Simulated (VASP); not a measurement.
**K3TbTe2: relaxation of cell and atoms with PBE**

K3TbTe2:

```
K Tb Te
1.0
     6.51417    0.00000    0.00000
    -3.25708    5.64143    0.00000
     0.00000    0.00000    5.13480
K Tb Te
3 1 2
Cartesian
  3.2571 0.0000 2.5674
  1.6285 2.8207 2.5674
  -1.6285 2.8207 2.5674
  0.0000 0.0000 0.0000
  0.0000 3.7610 0.0000
  3.2571 1.8805 0.0000
```

The cell was generated, and may not be a known phase.

| Quantity | Value |
| --- | --- |
| Program | VASP 6.6.1 |
| Task | relaxation of cell and atoms |
| Functional | PBE |
| Potentials or basis | VASP PAW PBE potentials, release 64 (K_sv, Tb_3, Te), 4f in core |
| Cutoff | 500 eV |
| k mesh | 3 × 3 × 4 |
| Occupations | gaussian, width 0.1 eV |
| Spin | no spin polarisation |
| Dipole correction | no |
| Further INCAR settings | ALGO = Normal; EDIFF = 1e-07; IBRION = 2; EDIFFG = -0.04; NSW = 90; ISIF = 3 |

The relaxed volume is 37.05 Å³/atom, the relaxed cell is a = 6.767 Å, b = 6.767 Å, c = 5.606 Å, α = 90.00°, β = 90.00°, γ = 120.00° and the space group after relaxing (to 0.1 Å) is P6/mmm (No. 191). The energy gained by relaxing is 100.2 meV/atom, the ionic steps are 3 and the pressure after relaxing is 0.0 GPa. The band gap on the k mesh is zero (bands 24 and 25 overlap by 0.02 eV).

The path:
```tsv
step	energy change (eV)	largest force (eV/Å)	pressure (GPa)	volume (Å³)
1	0.0000	0.0000	5.64	188.70
2	-0.6002	0.0000	0.17	220.41
3	-0.6013	0.0000	-0.03	222.29
```

Final structure:
```
CELL_PARAMETERS angstrom
6.76653 0.00000 0.00000
-3.38326 5.85999 0.00000
0.00000 0.00000 5.60596
ATOMIC_POSITIONS crystal
K 0.50000 0.00000 0.50000
K 0.50000 0.50000 0.50000
K 0.00000 0.50000 0.50000
Tb 0.00000 0.00000 0.00000
Te 0.33333 0.66667 0.00000
Te 0.66667 0.33333 0.00000
```

Levels at points of the mesh, in eV from the Fermi level:
```csv
k point,band 20,band 21,band 22,band 23,band 24,band 25,band 26,band 27,band 28
"(0.00, 0.00, 0.00)",-2.50,-2.44,-1.91,-1.61,-1.61,0.34,0.34,0.45,1.25
"(0.00, 0.00, 0.50)",-3.13,-1.89,-1.79,-1.79,-0.36,-0.01,0.21,0.21,1.04
```

Run time: 5.1 min on 1 thread of AMD EPYC 7571, with other jobs on the host, peak memory 0.3 GiB.

Caveat: the k points lie up to 0.36 Å⁻¹ apart in the final cell; the volume moved by over 15 % at a fixed basis, so the end points are rough; spin-orbit coupling is left out, which moves the levels of the heavy elements; the 4f electrons are frozen in the core, so they carry no moment and show no levels. Spin polarisation is off, so any magnetic state and its effect on volume and gap are missing.
